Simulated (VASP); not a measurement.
# Cs3Tl2Cl9 (R-3c) in VASP: electric field gradients with PBE

Aim: the electric field gradients of Cs3Tl2Cl9 with PBE.

Program: VASP 6.6.1. These are calculated values, not measurements. Logs are shortened: lines on timing, memory, paths and dates and some standing lists are left out, and cuts for length are marked.

## Step 1: The cell of the first run

Symmetry: R-3c, No. 167, trigonal system. Conventional cell: a = 12.933 Å, b = 12.933 Å, c = 18.538 Å, α = 90.00°, β = 90.00°, γ = 120.00°. Within 4.8 Å of Cs (site symmetry 2) lie 12 Cl at 3.66 to 3.83 Å and 4 Tl at 4.45 to 4.75 Å. Within 3.3 Å of Tl (site symmetry 3) lie 6 Cl at 2.51 to 2.75 Å. Within 3.9 Å of Cl (site symmetry 2) lie 2 Tl at 2.75 Å and 8 Cl at 3.50 to 3.76 Å and 4 Cs at 3.79 to 3.83 Å. Within 3.3 Å of Cl (site symmetry 1) lie 1 Tl at 2.51 Å.

## Step 2: Electric field gradients, PBE

The input, INCAR:

```
PREC = Accurate
ENCUT = 520
EDIFF = 1E-8
ISMEAR = -1
SIGMA = 0.02
LREAL = Auto
LASPH = True
NELM = 60
ALGO = Normal
ISIF = 2
LWAVE = False
LCHARG = False
GGA = PE
LEFG = True
NBANDS = 136
KPAR = 4
```

The input, KPOINTS:

```
Automatic mesh
0
Gamma
  3 3 3
```

The input, POSCAR:

```
Cs3Tl2Cl9
1.0
    6.4667376742      3.7335727370      6.1793783479
   -6.4667376742      3.7335727370      6.1793783479
    0.0000000000     -7.4671454740      6.1793783479
Cs Tl Cl
6 4 18
Direct
    0.0878608800      0.4121391200      0.7500000000
    0.7500000000      0.0878608800      0.4121391200
    0.4121391200      0.7500000000      0.0878608800
    0.9121391200      0.5878608800      0.2500000000
    0.2500000000      0.9121391200      0.5878608800
    0.5878608800      0.2500000000      0.9121391200
    0.6491803900      0.6491803900      0.6491803900
    0.3508196100      0.3508196100      0.3508196100
    0.1491803900      0.1491803900      0.1491803900
    0.8508196100      0.8508196100      0.8508196100
    0.5938936100      0.9061063900      0.7500000000
    0.7500000000      0.5938936100      0.9061063900
    0.9061063900      0.7500000000      0.5938936100
    0.4061063900      0.0938936100      0.2500000000
    0.2500000000      0.4061063900      0.0938936100
    0.0938936100      0.2500000000      0.4061063900
    0.4160452600      0.5869422400      0.7640557500
    0.7640557500      0.4160452600      0.5869422400
    0.5869422400      0.7640557500      0.4160452600
    0.5839547400      0.4130577600      0.2359442500
    0.2359442500      0.5839547400      0.4130577600
    0.4130577600      0.2359442500      0.5839547400
    0.2640557500      0.0869422400      0.9160452600
    0.0869422400      0.9160452600      0.2640557500
    0.9160452600      0.2640557500      0.0869422400
    0.7359442500      0.9130577600      0.0839547400
    0.9130577600      0.0839547400      0.7359442500
    0.0839547400      0.7359442500      0.9130577600
```

Potentials or basis: VASP PAW PBE potentials, release 64 (Cs_sv, Tl_d, Cl).

The run is started by

```bash
$ cat potpaw_PBE.64/Cs_sv/POTCAR potpaw_PBE.64/Tl_d/POTCAR potpaw_PBE.64/Cl/POTCAR > POTCAR
$ mpirun -np 4 vasp_std > vasp.out
```

OUTCAR:

```text
PREC = Accurate
   ENCUT = 520
   EDIFF = 1E-8
   ISMEAR = -1
   LREAL = Auto
   LASPH = True
   NELM = 60
   ISIF = 2
   GGA = PE

 ion  position               nearest neighbor table
   1  0.088  0.412  0.750-
   2  0.750  0.088  0.412-
   3  0.412  0.750  0.088-
   4  0.912  0.588  0.250-
   5  0.250  0.912  0.588-
   6  0.588  0.250  0.912-
   7  0.649  0.649  0.649-  18 2.51  19 2.51  17 2.51  11 2.75  13 2.75  12 2.75  10 3.74
   8  0.351  0.351  0.351-  21 2.51  22 2.51  20 2.51  14 2.75  16 2.75  15 2.75   9 3.74
   9  0.149  0.149  0.149-  25 2.51  23 2.51  24 2.51  14 2.75  16 2.75  15 2.75   8 3.74
  10  0.851  0.851  0.851-  28 2.51  26 2.51  27 2.51  11 2.75  13 2.75  12 2.75   7 3.74
  11  0.594  0.906  0.750-   7 2.75  10 2.75
  12  0.750  0.594  0.906-   7 2.75  10 2.75
  13  0.906  0.750  0.594-   7 2.75  10 2.75
  14  0.406  0.094  0.250-   8 2.75   9 2.75
  15  0.250  0.406  0.094-   8 2.75   9 2.75
  16  0.094  0.250  0.406-   8 2.75   9 2.75
  17  0.416  0.587  0.764-   7 2.51
  18  0.764  0.416  0.587-   7 2.51
  19  0.587  0.764  0.416-   7 2.51
  20  0.584  0.413  0.236-   8 2.51
  21  0.236  0.584  0.413-   8 2.51
  22  0.413  0.236  0.584-   8 2.51
  23  0.264  0.087  0.916-   9 2.51
  24  0.087  0.916  0.264-   9 2.51
  25  0.916  0.264  0.087-   9 2.51
  26  0.736  0.913  0.084-  10 2.51
  27  0.913  0.084  0.736-  10 2.51
  28  0.084  0.736  0.913-  10 2.51

  LATTYP: Found a trigonal (rhomboedric) cell.
 ALAT       =     9.6924185989
 COS(alpha) =     0.1097004394

  Lattice vectors:

 A1 = (   6.4667376742,   3.7335727370,   6.1793783479)
 A2 = (  -6.4667376742,   3.7335727370,   6.1793783479)
 A3 = (   0.0000000000,  -7.4671454740,   6.1793783479)

Analysis of symmetry for initial positions (statically):
=====================================================================
 Subroutine PRICEL returns:
 Original cell was already a primitive cell.

 Routine SETGRP: Setting up the symmetry group for a
 trigonal (rhombohedral) supercell.

 Subroutine GETGRP returns: Found 12 space group operations
 (whereof  6 operations were pure point group operations)
 out of a pool of 12 trial point group operations.

The static configuration has the point symmetry S_6 .
 The point group associated with its full space group is D_3d.

Analysis of symmetry for dynamics (positions and initial velocities):
=====================================================================
 Subroutine PRICEL returns:
 Original cell was already a primitive cell.

 Routine SETGRP: Setting up the symmetry group for a
 trigonal (rhombohedral) supercell.

 Subroutine GETGRP returns: Found 12 space group operations
 (whereof  6 operations were pure point group operations)
 out of a pool of 12 trial point group operations.

The dynamic configuration has the point symmetry S_6 .
 The point group associated with its full space group is D_3d.

 Subroutine INISYM returns: Found 12 space group operations
 (whereof  6 operations are pure point group operations),
 and found     1 'primitive' translations

----------------------------------------------------------------------------------------

                                     Primitive cell

  volume of cell :     895.1708

  direct lattice vectors                    reciprocal lattice vectors
     6.466737674  3.733572737  6.179378348     0.077318739  0.044639995  0.053942859
    -6.466737674  3.733572737  6.179378348    -0.077318739  0.044639995  0.053942859
     0.000000000 -7.467145474  6.179378348     0.000000000 -0.089279989  0.053942859

  length of vectors
     9.692418599  9.692418599  9.692418599     0.104310826  0.104310826  0.104310826

  position of ions in fractional coordinates (direct lattice)
     0.087860880  0.412139120  0.750000000
     0.750000000  0.087860880  0.412139120
     0.412139120  0.750000000  0.087860880
[... 111 lines left out ...]
   EDIFFG = 0.1E-06   stopping-criterion for IOM
   NSW    =      0    number of steps for IOM
   IBRION =     -1    ionic relax: 0-MD 1-quasi-New 2-CG
   NFREE  =      0    steps in history (QN), initial steepest desc. (CG)
   ISIF   =      2    stress and relaxation
   ISYM   =      2    0-nonsym 1-usesym 2-fastsym
   POTIM  = 0.5000    time-step for ionic-motion
   TEBEG  =    0.0;   TEEND  =   0.0 temperature during run
   PSTRESS=    0.0 pullay stress
   NELECT =     232.0000    total number of electrons
   NUPDOWN=      -1.0000    fix difference up-down
   EMIN   =  10.00;   EMAX   =-10.00  energy-range for DOS
   EFERMI =   0.00;   METHOD = LEGACY
   ISMEAR =    -1;   SIGMA  =   0.02  broadening in eV -4-tet -1-fermi 0-gaus
   EFERMI_NEDOS =   21; number of points for ismear=-14 and -15
   IALGO  =     38    algorithm
   IMIX   =      4    mixing-type and parameters
     AMIX     =   0.40;   BMIX     =  1.00
     AMIX_MAG =   1.60;   BMIX_MAG =  1.00
  volume/ion in A,a.u.               =      31.97       215.75
  Fermi-wavevector in a.u.,A,eV,Ry     =   1.043764  1.972427 14.822768  1.089443
  Thomas-Fermi vector in A             =   2.178487
   LORBIT       =      0    0 simple, 1 ext, 2 COOP (PROOUT), +10 PAW based schemes
   GGA     = PE    functional components
   LHFCALC =     F    Hartree Fock is set to
   AEXX    =    0.0000 exact exchange contribution
   IVDW    =     0    specifies the selected vdW correction
   LEPSILON=     F    determine dielectric tensor
   LRPA    =     F    only Hartree local field effects (RPA)
 non-spin polarized calculation
  energy-cutoff  :      520.00
  volume of cell :      895.17
 maximum number of plane-waves:     24127
   NGX = 37   NGY = 37   NGZ = 37

 number of electron     231.9999965 magnetization

 Free energy of the ion-electron system (eV)
  ---------------------------------------------------
  ext. energy  EPLUGINS =         0.00000000
  ---------------------------------------------------
  free energy    TOTEN  =       -83.47258920 eV

  energy without entropy =      -83.47258920  energy(sigma->0) =      -83.47258920

 E-fermi :   0.2072     XC(G=0):  -8.1500

 val. band max:       -0.2691337349   @ k =  -0.3333   0.3333   0.0000
 cond. band min:       1.9827932006   @ k =   0.0000   0.0000   0.0000
 fundamental gap:      2.2519269355
 Fermi energy:         0.2071592572

 k-point     1 :       0.0000    0.0000    0.0000
  band No.  band energies     occupation
      1     -19.0965      2.00000
      2     -19.0873      2.00000
      3     -19.0873      2.00000
      4     -19.0869      2.00000
      5     -19.0869      2.00000
      6     -19.0814      2.00000
[... 775 lines left out ...]
    127       6.7584      0.00000
    128       6.8595      0.00000
 [bands above 128 left out]

------------------------ aborting loop because EDIFF is reached ----------------------------------------

  FORCE on cell =-STRESS in cart. coord.  units (eV):
  Direction    XX          YY          ZZ          XY          YZ          ZX
  --------------------------------------------------------------------------------------
  -------------------------------------------------------------------------------------
  Total        6.6830083      6.6830083      6.5525258     -0.0000000      0.0000000     -0.0000000
  in kB       11.9612533     11.9612533     11.7277156     -0.0000000      0.0000000     -0.0000000
  external PRESSURE =      11.8834074 kB  Pullay stress =       0.0000000 kB

 VOLUME and BASIS-vectors are now :
 -----------------------------------------------------------------------------
  energy-cutoff  :      520.00
  volume of cell :      895.17
      direct lattice vectors                 reciprocal lattice vectors
     6.466737674  3.733572737  6.179378348     0.077318739  0.044639995  0.053942859
    -6.466737674  3.733572737  6.179378348    -0.077318739  0.044639995  0.053942859
     0.000000000 -7.467145474  6.179378348     0.000000000 -0.089279989  0.053942859

 POSITION                                       TOTAL-FORCE (eV/Angst)
 -----------------------------------------------------------------------------------
     -2.09702     -3.73357      7.72422         0.001044      0.000000     -0.000000
      4.28188      0.05071      7.72422        -0.000522      0.000904     -0.000000
     -2.18486      3.68286      7.72422        -0.000522     -0.000904     -0.000000
      2.09702      3.73357     10.81391        -0.001044      0.000000     -0.000000
     -4.28188     -0.05071     10.81391         0.000522     -0.000904     -0.000000
      2.18486     -3.68286     10.81391         0.000522      0.000904     -0.000000
[... 20 lines left out ...]
      5.36159     -1.77298     10.70860        -0.067043      0.128565      0.061492
     -4.21625     -3.75678     10.70860         0.144862     -0.006222      0.061492
 -----------------------------------------------------------------------------------
    total drift:                               -0.000000     -0.000000      0.000000

  FREE ENERGIE OF THE ION-ELECTRON SYSTEM (eV)
  ---------------------------------------------------
  free  energy   TOTEN  =       -83.4725892006 eV

  energy  without entropy=      -83.4725892005  energy(sigma->0) =      -83.47258920

 Electric field gradients (V/A^2)
---------------------------------------------------------------------
 ion       V_xx      V_yy      V_zz      V_xy      V_xz      V_yz
---------------------------------------------------------------------
   1     -10.017     0.799     9.219    -0.000     0.000    -5.583
   2      -1.905    -7.313     9.219     4.684     4.835     2.792
   3      -1.905    -7.313     9.219    -4.684    -4.835     2.792
   4     -10.017     0.799     9.219     0.000    -0.000    -5.583
   5      -1.905    -7.313     9.219     4.684     4.835     2.792
   6      -1.905    -7.313     9.219    -4.684    -4.835     2.792
[... 20 lines left out ...]
  27     -31.585    76.241   -44.656   -89.071   -52.028    93.624
  28     126.422   -81.766   -44.656    -2.154   107.095    -1.755
---------------------------------------------------------------------

 Electric field gradients after diagonalization (V/A^2)
 (convention: |V_zz| > |V_xx| > |V_yy|)
----------------------------------------------------------------------
 ion       V_xx      V_yy      V_zz     asymmetry (V_yy - V_xx)/ V_zz
----------------------------------------------------------------------
   1     -10.017    -1.984    12.002       0.669
   2     -10.017    -1.984    12.002       0.669
   3     -10.017    -1.984    12.002       0.669
   4     -10.017    -1.984    12.002       0.669
   5     -10.017    -1.984    12.002       0.669
   6     -10.017    -1.984    12.002       0.669
[... 20 lines left out ...]
  27     -96.208   -81.766   177.974       0.081
  28     -96.208   -81.766   177.974       0.081
----------------------------------------------------------------------

           NMR quadrupolar parameters

 Cq : quadrupolar parameter    Cq=e*Q*V_zz/h
 eta: asymmetry parameters     (V_yy - V_xx)/ V_zz
 Q  : nuclear electric quadrupole moment in mb (millibarn)
----------------------------------------------------------------------
 ion       Cq(MHz)       eta       Q (mb)
----------------------------------------------------------------------
   1       0.029       0.669       1.000
   2       0.029       0.669       1.000
   3       0.029       0.669       1.000
   4       0.029       0.669       1.000
   5       0.029       0.669       1.000
   6       0.029       0.669       1.000
[... 20 lines left out ...]
  27       0.430       0.081       1.000
  28       0.430       0.081       1.000
----------------------------------------------------------------------
```

Wall time 7.7 min (4 MPI ranks of AMD EPYC 7R13 (Zen 3), shared host); peak memory 1 GiB.

What came out:

* Free energy: -83.4726 eV
* Pressure: 1.2 GPa
* Largest force: 0.157 eV/Å
* Band gap on the k mesh: 2.25 eV (least direct gap 2.27 eV)
* Largest electric field gradient by atom: Cs +12.0; Tl +118.4; Cl -99.0, +178.0 (each value once) V/Å²

Forces on the atoms (eV/Å):
```
Cs   0.001  0.000  0.000
Cs  -0.001  0.001  0.000
Cs  -0.001 -0.001  0.000
Cs  -0.001  0.000  0.000
Cs   0.001 -0.001  0.000
Cs   0.001  0.001  0.000
Tl   0.000  0.000  0.034
Tl   0.000  0.000 -0.034
Tl   0.000  0.000  0.034
Tl   0.000  0.000 -0.034
Cl  -0.100  0.000  0.000
Cl   0.050 -0.086  0.000
Cl   0.050  0.086  0.000
Cl   0.100  0.000  0.000
Cl  -0.050  0.086  0.000
Cl  -0.050 -0.086  0.000
Cl  -0.067 -0.129 -0.061
Cl   0.145  0.006 -0.061
Cl  -0.078  0.122 -0.061
Cl   0.067  0.129  0.061
Cl  -0.145 -0.006  0.061
Cl   0.078 -0.122  0.061
Cl   0.078  0.122 -0.061
Cl   0.067 -0.129 -0.061
Cl  -0.145  0.006 -0.061
Cl  -0.078 -0.122  0.061
Cl  -0.067  0.129  0.061
Cl   0.145 -0.006  0.061
```

Electric field gradients, principal values (V/Å²):
```csv
atom,least,middle,greatest (by size)
1 Cs,-1.984,-10.017,12.002
2 Cs,-1.984,-10.017,12.002
3 Cs,-1.984,-10.017,12.002
4 Cs,-1.984,-10.017,12.002
5 Cs,-1.984,-10.017,12.002
6 Cs,-1.984,-10.017,12.002
7 Tl,-59.213,-59.213,118.426
8 Tl,-59.213,-59.213,118.426
9 Tl,-59.213,-59.213,118.426
10 Tl,-59.213,-59.213,118.426
11 Cl,42.396,56.600,-98.995
12 Cl,42.396,56.600,-98.995
13 Cl,42.396,56.600,-98.995
14 Cl,42.396,56.600,-98.995
15 Cl,42.396,56.600,-98.995
16 Cl,42.396,56.600,-98.995
17 Cl,-81.766,-96.208,177.974
18 Cl,-81.766,-96.208,177.974
19 Cl,-81.766,-96.208,177.974
20 Cl,-81.766,-96.208,177.974
21 Cl,-81.766,-96.208,177.974
22 Cl,-81.766,-96.208,177.974
23 Cl,-81.766,-96.208,177.974
24 Cl,-81.766,-96.208,177.974
25 Cl,-81.766,-96.208,177.974
26 Cl,-81.766,-96.208,177.974
27 Cl,-81.766,-96.208,177.974
28 Cl,-81.766,-96.208,177.974
```

Caveat: without QUAD_EFG the Cq values of the log hold for a quadrupole moment of 1 mb, not for the nuclei; spin-orbit coupling is left out, which moves the levels of the heavy elements. A k mesh can miss the band edges.
